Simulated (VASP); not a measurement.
# Pb (Fm-3m) in VASP: single point with LDA

Aim: the single point of Pb with LDA.

Everything below comes from runs of VASP 6.6.1. Logs are shortened: lines on timing, memory, paths and dates and some standing lists are left out, and cuts for length are marked.

## 1. The cell of the first run

It takes space group Fm-3m (No. 225, cubic). The conventional cell has a = 4.901 Å, b = 4.901 Å, c = 4.901 Å, α = 90.00°, β = 90.00°, γ = 90.00°. Within 4.6 Å of Pb (site symmetry m-3m) lie 12 Pb at 3.47 Å.

## 2. Single point, LDA

File INCAR:

```
PREC = Accurate
ENCUT = 500
EDIFF = 1E-6
ISMEAR = -1
SIGMA = 0.05
LREAL = F
LASPH = T
NELM = 120
ALGO = Normal
ISIF = 2
LWAVE = F
LCHARG = F
NBANDS = 13
GGA_COMPAT = F
```

File KPOINTS:

```
Automatic mesh
0
Gamma
  14 14 14
```

File POSCAR:

```
Pb
1.0
    0.0000000000      2.4503580184      2.4503580184
    2.4503580184      0.0000000000      2.4503580184
    2.4503580184      2.4503580184      0.0000000000
Pb
1
Direct
    0.0000000000      0.0000000000      0.0000000000
```

Potentials or basis: VASP PAW LDA potentials, release 64 (Pb_d).

Run with:

```
$ cat potpaw_LDA.64/Pb_d/POTCAR > POTCAR
$ mpirun -np 1 vasp_std > vasp.out
```

OUTCAR:

```text
PREC = Accurate
   ENCUT = 500
   EDIFF = 1E-6
   ISMEAR = -1
   LREAL = F
   LASPH = T
   NELM = 120
   ISIF = 2

 ion  position               nearest neighbor table
   1  0.000  0.000  0.000-

  LATTYP: Found a face centered cubic cell.
 ALAT       =     4.9007160368

  Lattice vectors:

 A1 = (   0.0000000000,   2.4503580184,   2.4503580184)
 A2 = (   2.4503580184,   0.0000000000,   2.4503580184)
 A3 = (   2.4503580184,   2.4503580184,   0.0000000000)

Analysis of symmetry for initial positions (statically):
=====================================================================
 Subroutine PRICEL returns:
 Original cell was already a primitive cell.

 Routine SETGRP: Setting up the symmetry group for a
 face centered cubic supercell.

 Subroutine GETGRP returns: Found 48 space group operations
 (whereof 48 operations were pure point group operations)
 out of a pool of 48 trial point group operations.

The static configuration has the point symmetry O_h .

Analysis of symmetry for dynamics (positions and initial velocities):
=====================================================================
 Subroutine PRICEL returns:
 Original cell was already a primitive cell.

 Routine SETGRP: Setting up the symmetry group for a
 face centered cubic supercell.

 Subroutine GETGRP returns: Found 48 space group operations
 (whereof 48 operations were pure point group operations)
 out of a pool of 48 trial point group operations.

The dynamic configuration has the point symmetry O_h .

 Subroutine INISYM returns: Found 48 space group operations
 (whereof 48 operations are pure point group operations),
 and found     1 'primitive' translations

----------------------------------------------------------------------------------------

                                     Primitive cell

  volume of cell :      29.4251

  direct lattice vectors                    reciprocal lattice vectors
     0.000000000  2.450358018  2.450358018    -0.204051815  0.204051815  0.204051815
     2.450358018  0.000000000  2.450358018     0.204051815 -0.204051815  0.204051815
     2.450358018  2.450358018  0.000000000     0.204051815  0.204051815 -0.204051815

  length of vectors
     3.465329542  3.465329542  3.465329542     0.353428110  0.353428110  0.353428110

  position of ions in fractional coordinates (direct lattice)
     0.000000000  0.000000000  0.000000000

  ion indices of the primitive-cell ions
   primitive index   ion index
                 1           1
[... 79 lines left out ...]
   ISYM   =      2    0-nonsym 1-usesym 2-fastsym
   POTIM  = 0.5000    time-step for ionic-motion
   TEBEG  =    0.0;   TEEND  =   0.0 temperature during run
   PSTRESS=    0.0 pullay stress
   NELECT =      14.0000    total number of electrons
   NUPDOWN=      -1.0000    fix difference up-down
   EMIN   =  10.00;   EMAX   =-10.00  energy-range for DOS
   EFERMI =   0.00;   METHOD = LEGACY
   ISMEAR =    -1;   SIGMA  =   0.05  broadening in eV -4-tet -1-fermi 0-gaus
   EFERMI_NEDOS =   21; number of points for ismear=-14 and -15
   IALGO  =     38    algorithm
   IMIX   =      4    mixing-type and parameters
     AMIX     =   0.40;   BMIX     =  1.00
     AMIX_MAG =   1.60;   BMIX_MAG =  1.00
  volume/ion in A,a.u.               =      29.43       198.57
  Fermi-wavevector in a.u.,A,eV,Ry     =   1.278041  2.415146 22.223588  1.633388
  Thomas-Fermi vector in A             =   2.410606
   LORBIT       =      0    0 simple, 1 ext, 2 COOP (PROOUT), +10 PAW based schemes
   GGA     = CA    functional components
   LHFCALC =     F    Hartree Fock is set to
   AEXX    =    0.0000 exact exchange contribution
   IVDW    =     0    specifies the selected vdW correction
   LEPSILON=     F    determine dielectric tensor
   LRPA    =     F    only Hartree local field effects (RPA)
 non-spin polarized calculation
  energy-cutoff  :      500.00
  volume of cell :       29.43
 maximum number of plane-waves:       760
 NGX is ok and might be reduce to    28

 number of electron      13.9999999 magnetization

 Free energy of the ion-electron system (eV)
  ---------------------------------------------------
  ext. energy  EPLUGINS =         0.00000000
  ---------------------------------------------------
  free energy    TOTEN  =        -4.25818561 eV

  energy without entropy =       -4.25457039  energy(sigma->0) =       -4.25637800

 E-fermi :   7.3952     XC(G=0): -10.5993

 val. band max:        7.3829385758   @ k =  -0.2857   0.2857   0.0714
 cond. band min:       7.4303896995   @ k =   0.3571   0.2143   0.0000
 fundamental gap:      0.0474511238
 Fermi energy:         7.3951855141

 k-point     1 :       0.0000    0.0000    0.0000
  band No.  band energies     occupation
      1      -9.6798      2.00000
      2      -9.6798      2.00000
      3      -9.6798      2.00000
      4      -9.5233      2.00000
      5      -9.5233      2.00000
      6      -4.6219      2.00000
      7      14.9391      0.00000
      8      14.9391      0.00000
      9      14.9391      0.00000
     10      17.1944      0.00000
     11      19.2048      0.00000
     12      20.0899      0.00000
     13      20.0899      0.00000
[... 354 lines left out ...]
  band No.  band energies     occupation
      1      -9.7263      2.00000
      2      -9.6159      2.00000
      3      -9.5846      2.00000
      4      -9.5390      2.00000
      5      -9.4473      2.00000
      6      -3.1408      2.00000
      7       8.6587      0.00000
      8      12.1674      0.00000
      9      12.4688      0.00000
     10      15.9251      0.00000
     11      17.5596      0.00000
     12      21.4492      0.00000
     13      21.9464      0.00000

 [... further k-points ...]

------------------------ aborting loop because EDIFF is reached ----------------------------------------

  FORCE on cell =-STRESS in cart. coord.  units (eV):
  Direction    XX          YY          ZZ          XY          YZ          ZX
  --------------------------------------------------------------------------------------
  -------------------------------------------------------------------------------------
  Total       -0.0978345     -0.0978345     -0.0978345      0.0000000      0.0000000      0.0000000
  in kB       -5.3270166     -5.3270166     -5.3270166      0.0000000      0.0000000      0.0000000
  external PRESSURE =      -5.3270166 kB  Pullay stress =       0.0000000 kB

 VOLUME and BASIS-vectors are now :
 -----------------------------------------------------------------------------
  energy-cutoff  :      500.00
  volume of cell :       29.43
      direct lattice vectors                 reciprocal lattice vectors
     0.000000000  2.450358018  2.450358018    -0.204051815  0.204051815  0.204051815
     2.450358018  0.000000000  2.450358018     0.204051815 -0.204051815  0.204051815
     2.450358018  2.450358018  0.000000000     0.204051815  0.204051815 -0.204051815

 POSITION                                       TOTAL-FORCE (eV/Angst)
 -----------------------------------------------------------------------------------
      0.00000      0.00000      0.00000         0.000000      0.000000     -0.000000
 -----------------------------------------------------------------------------------
    total drift:                               -0.000000     -0.000000     -0.000000

  FREE ENERGIE OF THE ION-ELECTRON SYSTEM (eV)
  ---------------------------------------------------
  free  energy   TOTEN  =        -4.2581856076 eV

  energy  without entropy=       -4.2545703887  energy(sigma->0) =       -4.25637800
```

Run time: 38 s. Hardware: 1 thread of Intel Xeon (Emerald Rapids), shared host; peak memory 0.16 GiB.

Results:

- Free energy: -4.2582 eV
- Pressure: -0.5 GPa
- Band gap on the k mesh: zero (bands 7 and 8 overlap by 9.20 eV)

Caveat: spin-orbit coupling is left out, which moves the levels of the heavy elements.

The gap in the log of VASP goes by the Fermi energy; the results here count the filled bands.